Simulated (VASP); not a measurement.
# La8ZnGa6O24 (a cell with a defect) in VASP: single point with PBEsol

Aim: the single point of La8ZnGa6O24 (a cell with a defect) with PBEsol.

Program: VASP 6.6.1. These are calculated values, not measurements. Logs are shortened: lines on timing, memory, paths and dates and some standing lists are left out, and cuts for length are marked.

## (1) The cell of the first run

The cell holds a defect, 39 atoms: a = 7.729 Å, b = 7.729 Å, c = 7.729 Å, α = 90.00°, β = 90.00°, γ = 90.00°.

## (2) Single point, PBEsol, collinear spin

Contents of INCAR:

```
SYSTEM = La8ZnGa6O24
PREC = Accurate
ENCUT = 520
EDIFF = 1E-6
ISMEAR = -1
SIGMA = 0.05
LREAL = Auto
LASPH = .True.
NELM = 150
ALGO = Normal
ISIF = 2
LWAVE = .False.
LCHARG = .False.
ISPIN = 2
MAGMOM = 0 0 0 0 0 0 0 0 0.364 0 0 0 0 0 0 0.364 0.364 0 0 0 0 0 0 0.364 0.364 0 0 0.364 0.364 0 0 0.364 0.364 0.364 0.364 0 0 0 0
LORBIT = 11
LMAXMIX = 6
GGA = PS
NBANDS = 190
ISYM = 0
```

Contents of KPOINTS:

```
Automatic mesh
0
Gamma
  1 1 1
  0.25 0.25 0.25
```

Contents of POSCAR:

```
La8ZnGa6O24
1.0
    7.7293080000      0.0000000000      0.0000000000
    0.0000000000      7.7293080000      0.0000000000
    0.0000000000      0.0000000000      7.7293080000
La Zn Ga O
8 1 6 24
Direct
    0.0266070000      0.0090360000      0.9830550000
    0.0199070000      0.0049090000      0.4930130000
    0.9875700000      0.4960410000      0.0055050000
    0.0002000000      0.4901750000      0.5237430000
    0.5003030000      0.0101720000      0.9756820000
    0.5127030000      0.0044370000      0.4939030000
    0.4805190000      0.4955490000      0.0063390000
    0.4739200000      0.4915530000      0.5162110000
    0.2501990000      0.2502350000      0.2496670000
    0.2501560000      0.7502140000      0.2496490000
    0.2501930000      0.7502710000      0.7496780000
    0.7502070000      0.2502090000      0.2496870000
    0.7501360000      0.2502490000      0.7496830000
    0.7502210000      0.7502230000      0.2497350000
    0.7502100000      0.7502710000      0.7496210000
    0.2713670000      0.2286730000      0.0113300000
    0.2291090000      0.2717830000      0.4880420000
    0.2851260000      0.7800120000      0.0014150000
    0.2153210000      0.7204210000      0.4979140000
    0.7273450000      0.2920320000      0.0019290000
    0.7729740000      0.2084380000      0.4974760000
    0.7165170000      0.7048520000      0.9990710000
    0.7839040000      0.7956850000      0.5002850000
    0.9946830000      0.2036090000      0.2280140000
    0.9902300000      0.2823220000      0.7704720000
    0.9997400000      0.7958260000      0.2149110000
    0.9984120000      0.7129020000      0.7815760000
    0.5057340000      0.2969010000      0.2714080000
    0.5100390000      0.2181610000      0.7289710000
    0.5006330000      0.7046010000      0.2842740000
    0.5019690000      0.7875750000      0.7177770000
    0.2874680000      0.9956220000      0.2824660000
    0.2228800000      0.9921250000      0.7306200000
    0.2128630000      0.5048150000      0.2169480000
    0.2774360000      0.5083480000      0.7686200000
    0.6972870000      0.9995050000      0.2169500000
    0.7810580000      0.9979860000      0.7943710000
    0.8030180000      0.5009250000      0.2825220000
    0.7192720000      0.5025390000      0.7050510000
```

Potentials or basis: VASP PAW PBE potentials, release 64 (La, Zn, Ga_d, O).

Command:

```sh
$ cat potpaw_PBE.64/La/POTCAR potpaw_PBE.64/Zn/POTCAR potpaw_PBE.64/Ga_d/POTCAR potpaw_PBE.64/O/POTCAR > POTCAR
$ mpirun -np 1 vasp_std > vasp.out
```

OUTCAR:

```text
SYSTEM = La8ZnGa6O24
   PREC = Accurate
   ENCUT = 520
   EDIFF = 1E-6
   ISMEAR = -1
   LREAL = Auto
   LASPH = .True.
   NELM = 150
   ISIF = 2
   ISPIN = 2
   LORBIT = 11
   GGA = PS
   ISYM = 0

 ion  position               nearest neighbor table
   1  0.027  0.009  0.983-  37 2.40  24 2.43  26 2.44  33 2.47  16 2.55  18 2.67  25 2.69  27 2.78
                            11 3.20   9 3.27   5 3.66
   2  0.020  0.005  0.493-  33 2.42  23 2.44  21 2.47  24 2.57  17 2.62  32 2.63  19 2.67  26 2.69
                             9 3.21  10 3.25
   3  0.988  0.496  0.006-  34 2.39  27 2.41  25 2.46  20 2.56  38 2.57  22 2.65  12 3.25  14 3.28
                            13 3.30   9 3.36
   4  0.000  0.490  0.524-  38 2.41  19 2.44  17 2.46  25 2.49  39 2.59  27 2.63  21 2.80  13 3.20
                            15 3.29  11 3.29   8 3.66
   5  0.500  0.010  0.976-  36 2.41  18 2.44  16 2.46  29 2.50  37 2.58  31 2.63  20 2.80  13 3.20
                            15 3.29  11 3.29   1 3.66
   6  0.513  0.004  0.494-  32 2.39  31 2.41  29 2.46  21 2.56  36 2.57  23 2.65  12 3.25  14 3.29
                            13 3.30   9 3.36
   7  0.481  0.496  0.006-  35 2.42  22 2.44  20 2.47  28 2.57  16 2.62  34 2.63  18 2.67  30 2.69
                             9 3.21  10 3.25
   8  0.474  0.492  0.516-  39 2.39  28 2.43  30 2.44  35 2.48  17 2.55  19 2.67  29 2.69  31 2.78
                            11 3.20   9 3.27   4 3.66
   9  0.250  0.250  0.250-  16 1.86  17 1.86  34 2.00  32 2.01  24 2.01  28 2.01   7 3.21   2 3.21
                             1 3.27   8 3.27   6 3.36   3 3.36
  10  0.250  0.750  0.250-  34 1.94  32 1.94  18 1.95  19 1.95  26 1.99  30 1.99   2 3.25   7 3.25

  11  0.250  0.750  0.750-  33 1.89  35 1.89  18 1.98  19 1.98  31 1.98  27 1.98   1 3.20   8 3.20
                             5 3.29   4 3.29
  12  0.750  0.250  0.250-  24 1.93  28 1.93  20 1.95  21 1.95  36 2.00  38 2.00   3 3.25   6 3.25
[... 9 lines left out ...]
  18  0.285  0.780  0.001-  10 1.95  11 1.98   5 2.44   7 2.67   1 2.67
  19  0.215  0.720  0.498-  10 1.95  11 1.98   4 2.44   2 2.67   8 2.67
  20  0.727  0.292  0.002-  12 1.95  13 1.98   7 2.47   3 2.56   5 2.80
  21  0.773  0.208  0.497-  12 1.95  13 1.98   2 2.47   6 2.56   4 2.80
  22  0.717  0.705  0.999-  15 1.98  14 1.99   7 2.44   3 2.65
  23  0.784  0.796  0.500-  15 1.98  14 1.99   2 2.44   6 2.65
  24  0.995  0.204  0.228-  12 1.93   9 2.01   1 2.43   2 2.57
  25  0.990  0.282  0.770-  13 1.88   3 2.46   4 2.49   1 2.69
  26  1.000  0.796  0.215-  14 1.98  10 1.99   1 2.44   2 2.69
  27  0.998  0.713  0.782-  15 1.96  11 1.98   3 2.41   4 2.63   1 2.78
  28  0.506  0.297  0.271-  12 1.93   9 2.01   8 2.43   7 2.57
  29  0.510  0.218  0.729-  13 1.88   6 2.46   5 2.50   8 2.69
  30  0.501  0.705  0.284-  14 1.98  10 1.99   8 2.44   7 2.69
  31  0.502  0.788  0.718-  15 1.96  11 1.98   6 2.41   5 2.63   8 2.78
  32  0.287  0.996  0.282-  10 1.94   9 2.01   6 2.39   2 2.63
[... 212 lines left out ...]
 fundamental gap:      0.0298024037
 Fermi energy:         6.2095873118

 spin component 1

 k-point     1 :       0.2500    0.2500    0.2500
  band No.  band energies     occupation
      1     -23.6205      1.00000
      2     -23.5760      1.00000
      3     -23.5649      1.00000
      4     -23.5322      1.00000
      5     -23.5182      1.00000
      6     -23.5114      1.00000
[... 693 lines left out ...]
    172      11.2485      0.00000
    173      11.2641      0.00000
 Fermi energy:         6.2095873118

 spin component 2

 k-point     1 :       0.2500    0.2500    0.2500
  band No.  band energies     occupation
      1     -23.6204      1.00000
      2     -23.5759      1.00000
      3     -23.5649      1.00000
      4     -23.5321      1.00000
      5     -23.5181      1.00000
      6     -23.5113      1.00000
[... 693 lines left out ...]
    172      11.2485      0.00000
    173      11.2641      0.00000
 [bands above 173 left out]

------------------------ aborting loop because EDIFF is reached ----------------------------------------

  FORCE on cell =-STRESS in cart. coord.  units (eV):
  Direction    XX          YY          ZZ          XY          YZ          ZX
  --------------------------------------------------------------------------------------
  -------------------------------------------------------------------------------------
  Total        8.1870249      7.4593295      5.7717067      0.2033174     -0.0300123      1.9003610
  in kB       28.4063119     25.8814458     20.0259438      0.7054451     -0.1041330      6.5936342
  external PRESSURE =      24.7712338 kB  Pullay stress =       0.0000000 kB

 VOLUME and BASIS-vectors are now :
 -----------------------------------------------------------------------------
  energy-cutoff  :      520.00
  volume of cell :      461.77
      direct lattice vectors                 reciprocal lattice vectors
     7.729308000  0.000000000  0.000000000     0.129377688  0.000000000  0.000000000
     0.000000000  7.729308000  0.000000000     0.000000000  0.129377688  0.000000000
     0.000000000  0.000000000  7.729308000     0.000000000  0.000000000  0.129377688

 POSITION                                       TOTAL-FORCE (eV/Angst)
 -----------------------------------------------------------------------------------
      0.20565      0.06984      7.59833        -0.036560      0.138282     -0.046287
      0.15387      0.03794      3.81065         0.001481      0.016160      0.019749
      7.63323      3.83405      0.04255         0.033202     -0.069754     -0.002631
      0.00155      3.78871      4.04817        -0.091000      0.024745     -0.032962
      3.86700      0.07862      7.54135         0.089225     -0.023117      0.034586
      3.96284      0.03429      3.81753        -0.031330      0.075004      0.003439
[... 31 lines left out ...]
      6.20677      3.87180      2.18370         0.016731     -0.048292      0.030904
      5.55947      3.88428      5.44956         0.009593      0.002637     -0.007629
 -----------------------------------------------------------------------------------
    total drift:                                0.010802      0.008920     -0.015236

  FREE ENERGIE OF THE ION-ELECTRON SYSTEM (eV)
  ---------------------------------------------------
  free  energy   TOTEN  =      -288.7964781385 eV

  energy  without entropy=     -288.6203432155  energy(sigma->0) =     -288.70841068

 total charge

# of ion       s       p       d       f       tot
--------------------------------------------------
    1        2.030   5.686   0.612   0.228   8.557
    2        2.027   5.688   0.591   0.221   8.527
    3        2.028   5.685   0.608   0.223   8.544
    4        2.028   5.687   0.602   0.221   8.538
    5        2.028   5.687   0.602   0.221   8.538
    6        2.028   5.685   0.609   0.223   8.544
[... 31 lines left out ...]
   38        1.558   3.451   0.000   0.000   5.008
   39        1.558   3.464   0.000   0.000   5.023
--------------------------------------------------
tot         58.322 133.554  76.459   1.787 270.122

 magnetization (x)

# of ion       s       p       d       f       tot
--------------------------------------------------
    1        0.000  -0.000   0.000   0.000   0.000
    2        0.000  -0.000   0.000   0.000   0.000
    3        0.000  -0.000   0.000   0.000   0.000
    4        0.000  -0.000   0.000   0.000   0.000
    5        0.000  -0.000   0.000   0.000   0.000
    6        0.000  -0.000   0.000   0.000   0.000
[... 31 lines left out ...]
   38       -0.000  -0.002   0.000   0.000  -0.002
   39       -0.000  -0.004   0.000   0.000  -0.005
--------------------------------------------------
tot          0.000  -0.108  -0.005   0.000  -0.112
```

stdout:

```text
POSCAR found type information on POSCAR LaZnGaO
 POSCAR found :  4 types and      39 ions
 scaLAPACK will be used
 -----------------------------------------------------------------------------
|                                                                             |
|                                                                             |
|     You enforced a specific xc type in the INCAR file but a different       |
|     I HOPE YOU KNOW WHAT YOU ARE DOING!                                     |
|                                                                             |
 -----------------------------------------------------------------------------

 LDA part: xc-table for (Slater+PW92), standard interpolation
 POSCAR, INCAR and KPOINTS ok, starting setup
 FFT: planning ... GRIDC
 FFT: planning ... GRID_SOFT
 FFT: planning ... GRID
 WAVECAR not read
 entering main loop
```

Run time: 32 min. Hardware: 1 thread of Intel Xeon 6975P-C (Granite Rapids), shared host; peak memory 0.96 GiB.

Results:

| Property | Result |
| --- | --- |
| Free energy | -288.7965 eV |
| Pressure | 2.5 GPa |
| Largest force | 0.209 eV/Å |
| Band gap on the k mesh | 0.03 eV |
| Net moment | -0.11 μB per cell |
| Valence electrons inside the program's atomic spheres | La 8.56, 8.53, 8.54 (each value once); Zn 11.03; Ga 11.79, 11.87, 11.78, 11.86, 11.69, 11.76; O 4.93, 5.03, 5.02, 5.01, 4.96 (each value once) |

Forces on the atoms (eV/Å):
```
La  -0.037  0.138 -0.046
La   0.001  0.016  0.020
La   0.033 -0.070 -0.003
La  -0.091  0.025 -0.033
La   0.089 -0.023  0.035
La  -0.031  0.075  0.003
La  -0.007 -0.016 -0.022
La   0.033 -0.142  0.050
Zn   0.003  0.001  0.002
Ga   0.001  0.001 -0.002
Ga   0.001 -0.004 -0.002
Ga  -0.001  0.001  0.000
Ga   0.001  0.001 -0.001
Ga   0.001  0.002 -0.005
Ga   0.000  0.000  0.002
O   -0.007 -0.097 -0.186
O    0.007  0.095  0.185
O   -0.031  0.054  0.001
O    0.031 -0.050 -0.004
O   -0.026  0.032 -0.033
O    0.028 -0.034  0.035
O    0.008 -0.017  0.090
O   -0.012  0.016 -0.088
O    0.035 -0.037 -0.081
O    0.093  0.017 -0.034
O    0.022  0.029 -0.050
O   -0.078  0.027 -0.008
O   -0.037  0.033  0.079
O   -0.090 -0.019  0.034
O   -0.024 -0.028  0.052
O    0.078 -0.027  0.008
O    0.017 -0.065 -0.001
O   -0.086  0.038 -0.031
O   -0.017  0.066 -0.001
O    0.089 -0.038  0.036
O   -0.015  0.050 -0.029
O   -0.008 -0.006  0.007
O    0.017 -0.048  0.031
O    0.010  0.003 -0.008
```

Levels at points of the mesh, in eV from the valence-band top:
Spin up:
```tsv
k point	band 159	band 160	band 161	band 162	band 163	band 164
(0.25, 0.25, 0.25)	-0.10	-0.08	-0.02	0.05	0.35	4.77
```
Spin down:
| k point | band 157 | band 158 | band 159 | band 160 | band 161 | band 162 | band 163 | band 164 | band 165 | band 166 |
| --- | --- | --- | --- | --- | --- | --- | --- | --- | --- | --- |
| (0.25, 0.25, 0.25) | -0.22 | -0.15 | -0.11 | -0.09 | -0.03 | 0.03 | 0.35 | 4.77 | 4.86 | 4.94 |

Caveat: semilocal functionals underestimate gaps, and a narrow one can read as zero; the PAW data sets were made with another functional, which shifts forces and pressure a little; spin-orbit coupling is left out, which moves the levels of the heavy elements.
